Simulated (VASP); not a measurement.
# Nd4O (Pm-3m) in VASP: single point with PBE

Aim: the single point of Nd4O with PBE.

Program: VASP 6.6.1. These are calculated values, not measurements. Logs are shortened: lines on timing, memory, paths and dates and some standing lists are left out, and cuts for length are marked.

## (1) The cell of the first run

Symmetry: Pm-3m, No. 221, cubic system. The conventional cell has a = 5.735 Å, b = 5.735 Å, c = 5.735 Å, α = 90.00°, β = 90.00°, γ = 90.00°. Within 3.8 Å of Nd (site symmetry m-3m) lie 6 Nd at 2.87 Å. Within 3.8 Å of Nd (site symmetry 4/mmm) lie 2 Nd at 2.87 Å. O (site symmetry m-3m) has 20 Nd at 4.05 to 4.97 Å within 5.3 Å.

## (2) Single point, PBE

POSCAR reads:

```
Nd4O
1.0
    5.7345558691      0.0000000000      0.0000000000
    0.0000000000      5.7345558691      0.0000000000
    0.0000000000      0.0000000000      5.7345558691
Nd O
4 1
Direct
    0.5000000000      0.5000000000      0.5000000000
    0.0000000000      0.5000000000      0.5000000000
    0.5000000000      0.0000000000      0.5000000000
    0.5000000000      0.5000000000      0.0000000000
    0.0000000000      0.0000000000      0.0000000000
```

INCAR.step1 reads:

```
PREC     = Accurate       # precision mode
ENCUT    = 520            # plane-wave cutoff, eV
EDIFF    = 1E-6           # SCF threshold, eV
ISMEAR   = 0              # smearing method
SIGMA    = 0.1            # smearing width, eV
LREAL    = False          # projectors in reciprocal space
LASPH    = True           # aspherical terms in the spheres
NELM     = 200            # most SCF steps
ALGO     = Normal         # electronic algorithm
ISIF     = 2              # what is computed and relaxed
LWAVE    = False          # write WAVECAR
LCHARG   = True           # write CHGCAR
LMAXMIX  = 6              # l up to which the mixer works
GGA      = PE             # functional
NBANDS   = 33             # bands
GGA_COMPAT= False        
NEDOS    = 2001           # points of the DOS
LORBIT   = 11             # projections on sites
```

KPOINTS.step1 reads:

```
Automatic mesh
0
Gamma
  8 8 8
```

INCAR.step2 reads:

```
PREC     = Accurate       # precision mode
ENCUT    = 520            # plane-wave cutoff, eV
EDIFF    = 1E-6           # SCF threshold, eV
ISMEAR   = -5             # smearing method
SIGMA    = 0.1            # smearing width, eV
LREAL    = False          # projectors in reciprocal space
LASPH    = True           # aspherical terms in the spheres
NELM     = 200            # most SCF steps
ALGO     = Normal         # electronic algorithm
ISIF     = 2              # what is computed and relaxed
LWAVE    = False          # write WAVECAR
LCHARG   = False          # write CHGCAR
LMAXMIX  = 6              # l up to which the mixer works
GGA      = PE             # functional
LORBIT   = 11             # projections on sites
NBANDS   = 33             # bands
NEDOS    = 2001           # points of the DOS
ICHARG   = 11             # starting density
GGA_COMPAT= False
```

KPOINTS.step2 reads:

```
Automatic mesh
0
Gamma
  12 12 12
```

Potentials or basis: VASP PAW PBE potentials, release 64 (Nd_3, O), 4f in core.

On the command line:

```bash
cat potpaw_PBE.64/Nd_3/POTCAR potpaw_PBE.64/O/POTCAR > POTCAR
cp INCAR.step1 INCAR
cp KPOINTS.step1 KPOINTS
mpirun -np 1 vasp_std > vasp.out
cp INCAR.step2 INCAR
cp KPOINTS.step2 KPOINTS
mpirun -np 1 vasp_std > vasp.out
```

OUTCAR:

```text
PREC = Accurate
   ENCUT = 520
   EDIFF = 1E-6
   ISMEAR = -5
   LREAL = False
   LASPH = True
   NELM = 200
   ISIF = 2
   GGA = PE
   LORBIT = 11
   ICHARG = 11

 ion  position               nearest neighbor table
   1  0.500  0.500  0.500-   2 2.87   3 2.87   4 2.87   4 2.87   3 2.87   2 2.87
   2  0.000  0.500  0.500-   1 2.87   1 2.87
   3  0.500  0.000  0.500-   1 2.87   1 2.87
   4  0.500  0.500  0.000-   1 2.87   1 2.87
   5  0.000  0.000  0.000-

  LATTYP: Found a simple cubic cell.
 ALAT       =     5.7345558691

  Lattice vectors:

 A1 = (   5.7345558691,   0.0000000000,   0.0000000000)
 A2 = (   0.0000000000,   5.7345558691,   0.0000000000)
 A3 = (   0.0000000000,   0.0000000000,   5.7345558691)

Analysis of symmetry for initial positions (statically):
=====================================================================
 Subroutine PRICEL returns:
 Original cell was already a primitive cell.

 Routine SETGRP: Setting up the symmetry group for a
 simple cubic supercell.

 Subroutine GETGRP returns: Found 48 space group operations
 (whereof 48 operations were pure point group operations)
 out of a pool of 48 trial point group operations.

The static configuration has the point symmetry O_h .

Analysis of symmetry for dynamics (positions and initial velocities):
=====================================================================
 Subroutine PRICEL returns:
 Original cell was already a primitive cell.

 Routine SETGRP: Setting up the symmetry group for a
 simple cubic supercell.

 Subroutine GETGRP returns: Found 48 space group operations
 (whereof 48 operations were pure point group operations)
 out of a pool of 48 trial point group operations.

The dynamic configuration has the point symmetry O_h .

 Subroutine INISYM returns: Found 48 space group operations
 (whereof 48 operations are pure point group operations),
 and found     1 'primitive' translations

----------------------------------------------------------------------------------------

                                     Primitive cell

  volume of cell :     188.5816

  direct lattice vectors                    reciprocal lattice vectors
     5.734555869  0.000000000  0.000000000     0.174381421  0.000000000  0.000000000
     0.000000000  5.734555869  0.000000000     0.000000000  0.174381421  0.000000000
     0.000000000  0.000000000  5.734555869     0.000000000  0.000000000  0.174381421

  length of vectors
     5.734555869  5.734555869  5.734555869     0.174381421  0.174381421  0.174381421

  position of ions in fractional coordinates (direct lattice)
     0.500000000  0.500000000  0.500000000
     0.000000000  0.500000000  0.500000000
     0.500000000  0.000000000  0.500000000
     0.500000000  0.500000000  0.000000000
     0.000000000  0.000000000  0.000000000

  ion indices of the primitive-cell ions
   primitive index   ion index
                 1           1
                 2           2
                 3           3
                 4           4
                 5           5

----------------------------------------------------------------------------------------

 KPOINTS: Automatic mesh

Automatic generation of k-mesh.
 Grid dimensions read from file:
 generate k-points for:   12   12   12

 Generating k-lattice:

  Cartesian coordinates                     Fractional coordinates (reciprocal lattice)
     0.014531785  0.000000000  0.000000000     0.083333333  0.000000000  0.000000000
     0.000000000  0.014531785  0.000000000     0.000000000  0.083333333  0.000000000
     0.000000000  0.000000000  0.014531785     0.000000000  0.000000000  0.083333333

  Length of vectors
     0.014531785  0.014531785  0.014531785

  Shift w.r.t. Gamma in fractional coordinates (k-lattice)
     0.000000000  0.000000000  0.000000000

 TETIRR: Found    854 inequivalent tetrahedra from    10368

 Subroutine IBZKPT returns following result:
 ===========================================

 Found     84 irreducible k-points:

 Following reciprocal coordinates:
            Coordinates               Weight
  0.000000  0.000000  0.000000      1.000000
  0.083333  0.000000  0.000000      6.000000
  0.166667  0.000000  0.000000      6.000000
  0.250000  0.000000  0.000000      6.000000
  0.333333  0.000000  0.000000      6.000000
  0.416667  0.000000  0.000000      6.000000
[... 16 lines left out ...]
  0.333333  0.333333  0.000000     12.000000
  0.416667  0.333333  0.000000     24.000000
 [... further k-points ...]
   k-points           NKPTS =     84   k-points in BZ     NKDIM =     84   number of bands    NBANDS=     33
   number of dos      NEDOS =   2001   number of ions     NIONS =      5
   total plane-waves  NPLWV = 110592
   dimension x,y,z NGX =    48 NGY =   48 NGZ =   48
   dimension x,y,z NGXF=    96 NGYF=   96 NGZF=   96
   ions per type =               4   1
   NGX,Y,Z   is equivalent  to a cutoff of  13.92, 13.92, 13.92 a.u.
   NGXF,Y,Z  is equivalent  to a cutoff of  27.83, 27.83, 27.83 a.u.
 SYSTEM =  unknown system
   PREC   = accura    normal or accurate (medium, high low for compatibility)
   ISTART =      0    job   : 0-new  1-cont  2-samecut
   ICHARG =     11    charge: 1-file 2-atom 10-const
   ISPIN  =      1    spin polarized calculation?
   LNONCOLLINEAR =      F non collinear calculations
   LSORBIT =      F    spin-orbit coupling
   LASPH  =      T    aspherical Exc in radial PAW
   ENCUT  =  520.0 eV  38.22 Ry    6.18 a.u.  10.66 10.66 10.66*2*pi/ulx,y,z
   NELM   =    200;   NELMIN=  2; NELMDL=  0     # of ELM steps
   EDIFF  = 0.1E-05   stopping-criterion for ELM
   LREAL  =      F    real-space projection
   EDIFFG = 0.1E-04   stopping-criterion for IOM
   NSW    =      0    number of steps for IOM
   IBRION =     -1    ionic relax: 0-MD 1-quasi-New 2-CG
   NFREE  =      0    steps in history (QN), initial steepest desc. (CG)
   ISIF   =      2    stress and relaxation
   ISYM   =      2    0-nonsym 1-usesym 2-fastsym
   POTIM  = 0.5000    time-step for ionic-motion
   TEBEG  =    0.0;   TEEND  =   0.0 temperature during run
   PSTRESS=    0.0 pullay stress
   NELECT =      50.0000    total number of electrons
   NUPDOWN=      -1.0000    fix difference up-down
   EMIN   =  10.00;   EMAX   =-10.00  energy-range for DOS
   EFERMI =   0.00;   METHOD = LEGACY
   ISMEAR =    -5;   SIGMA  =   0.10  broadening in eV -4-tet -1-fermi 0-gaus
   EFERMI_NEDOS =   21; number of points for ismear=-14 and -15
   IALGO  =     38    algorithm
   IMIX   =      4    mixing-type and parameters
     AMIX     =   0.40;   BMIX     =  1.00
     AMIX_MAG =   1.60;   BMIX_MAG =  1.00
  volume/ion in A,a.u.               =      37.72       254.52
  Fermi-wavevector in a.u.,A,eV,Ry     =   1.051716  1.987455 15.049486  1.106106
  Thomas-Fermi vector in A             =   2.186770
   LORBIT       =     11    0 simple, 1 ext, 2 COOP (PROOUT), +10 PAW based schemes
   GGA     = PE    functional components
   LHFCALC =     F    Hartree Fock is set to
   AEXX    =    0.0000 exact exchange contribution
   IVDW    =     0    specifies the selected vdW correction
   LEPSILON=     F    determine dielectric tensor
   LRPA    =     F    only Hartree local field effects (RPA)
 non-spin polarized calculation
 Fermi weights with tetrahedron method with Bloechl corrections
  energy-cutoff  :      520.00
  volume of cell :      188.58
 maximum number of plane-waves:      5112
 NGX is ok and might be reduce to    48

 number of electron      50.0000005 magnetization

 Free energy of the ion-electron system (eV)
  ---------------------------------------------------
  ext. energy  EPLUGINS =         0.00000000
  ---------------------------------------------------
  free energy    TOTEN  =       -18.63981603 eV

  energy without entropy =      -18.63981603  energy(sigma->0) =      -18.63981603

 E-fermi :   1.6726     XC(G=0):  -8.4233

 val. band max:        1.7038492386   @ k =   0.5000   0.5000   0.0000
 cond. band min:       1.6530298587   @ k =   0.0833   0.0000   0.0000
 fundamental gap:     -0.0508193799
 Fermi energy:         1.6725660580

 k-point     1 :       0.0000    0.0000    0.0000
  band No.  band energies     occupation
      1     -37.0968      2.00000
      2     -36.9533      2.00000
      3     -36.9533      2.00000
      4     -35.0830      2.00000
      5     -19.2958      2.00000
      6     -19.2958      2.00000
[... 25 lines left out ...]
     32       3.8859      0.00000
     33       5.2123      0.00000

 k-point     2 :       0.0833    0.0000    0.0000
  band No.  band energies     occupation
      1     -37.0942      2.00000
      2     -36.9540      2.00000
      3     -36.9533      2.00000
      4     -35.0864      2.00000
      5     -19.2940      2.00000
      6     -19.2940      2.00000
[... 25 lines left out ...]
     32       3.8897      0.00000
     33       4.8796      0.00000
[... 754 lines left out ...]
     32       3.1901      0.00000
     33       3.9120      0.00000

 k-point    24 :       0.4167    0.3333    0.0000
  band No.  band energies     occupation
      1     -37.0226      2.00000
      2     -36.9678      2.00000
      3     -36.9622      2.00000
      4     -35.1689      2.00000
      5     -19.2482      2.00000
      6     -18.6303      2.00000
[... 25 lines left out ...]
     32       3.1689      0.00000
     33       3.9748      0.00000

 [... further k-points ...]

------------------------ aborting loop because EDIFF is reached ----------------------------------------

  FORCE on cell =-STRESS in cart. coord.  units (eV):
  Direction    XX          YY          ZZ          XY          YZ          ZX
  --------------------------------------------------------------------------------------
  -------------------------------------------------------------------------------------
  Total        0.5305719      0.5305719      0.5305719      0.0000000     -0.0000000     -0.0000000
  in kB        4.5077045      4.5077045      4.5077045      0.0000000     -0.0000000     -0.0000000
  external PRESSURE =       4.5077045 kB  Pullay stress =       0.0000000 kB

 VOLUME and BASIS-vectors are now :
 -----------------------------------------------------------------------------
  energy-cutoff  :      520.00
  volume of cell :      188.58
      direct lattice vectors                 reciprocal lattice vectors
     5.734555869  0.000000000  0.000000000     0.174381421  0.000000000  0.000000000
     0.000000000  5.734555869  0.000000000     0.000000000  0.174381421  0.000000000
     0.000000000  0.000000000  5.734555869     0.000000000  0.000000000  0.174381421

 POSITION                                       TOTAL-FORCE (eV/Angst)
 -----------------------------------------------------------------------------------
      2.86728      2.86728      2.86728         0.000000      0.000000      0.000000
      0.00000      2.86728      2.86728         0.000000      0.000000      0.000000
      2.86728      0.00000      2.86728         0.000000      0.000000      0.000000
      2.86728      2.86728      0.00000         0.000000      0.000000      0.000000
      0.00000      0.00000      0.00000         0.000000      0.000000      0.000000
 -----------------------------------------------------------------------------------
    total drift:                                0.000000     -0.000000     -0.000000

  FREE ENERGIE OF THE ION-ELECTRON SYSTEM (eV)
  ---------------------------------------------------
  free  energy   TOTEN  =       -18.6398160257 eV

  energy  without entropy=      -18.6398160257  energy(sigma->0) =      -18.63981603

 total charge

# of ion       s       p       d       tot
------------------------------------------
    1        2.135   5.710   1.975   9.820
    2        2.134   5.768   1.006   8.908
    3        2.134   5.768   1.006   8.908
    4        2.134   5.768   1.006   8.908
    5        1.601   3.067   0.000   4.669
--------------------------------------------------
tot         10.138  26.082   4.992  41.212
```

It took 5.5 min on 1 thread of Intel Xeon 6975P-C (Granite Rapids), shared host; peak memory 0.58 GiB.

Results:

* Valence electrons inside the program's atomic spheres: Nd 9.82, 8.91 (each value once); O 4.67

Caveat: spin-orbit coupling is left out, which moves the levels of the heavy elements; the 4f electrons are frozen in the core, so they carry no moment and show no levels; the run has no spin polarisation; tetrahedron occupations give inexact forces and stress in metals. Spin polarisation is off, so any magnetic state and its effect on volume and gap are missing.
